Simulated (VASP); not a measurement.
Crystal: SnO2.

```
CELL_PARAMETERS angstrom
0.00000 2.53347 2.53347
2.53347 0.00000 2.53347
2.53347 2.53347 0.00000
ATOMIC_POSITIONS crystal
Sn 0.00000 0.00000 0.00000
O 0.25000 0.25000 0.25000
O 0.75000 0.75000 0.75000
```

Base run:

```yaml
Program: VASP 6.6.1
Functional: HSE06
Potentials_or_basis: VASP PAW PBE potentials, release 64 (Sn_d, O)
Cutoff: 520 eV
k_mesh: 6 × 6 × 6
Occupations: gaussian, width 0.01 eV
Spin: no spin polarisation
```

Its results: band gap on the k mesh 1.69 eV (least direct gap 3.16 eV); pressure -1.8 GPa.

Question: The run is repeated on the same cell with these changes: functional from HSE06 to PBE0. What comes out?

Answer: Band gap on the k mesh 2.41 eV (least direct gap 3.86 eV); pressure -1.9 GPa.

Caveats: the structure was generated, so it needn't be the stable form of SnO2; the PAW data sets were made with another functional, which shifts forces and pressure a little; spin-orbit coupling is left out, which moves the levels of the heavy elements.

A k mesh can miss the band edges.

Wall-clock times with 3 atoms in the input: PBE0 single point, 46 min on one MPI rank of AMD EPYC 7R13 (Zen 3); HSE06 single point, 89 min on one MPI rank of virtual AMD Turin. Launch command: `mpirun -np 1 vasp_std > vasp.out`. Each time covers all that its run computed. The hosts were shared, so the times are rough.
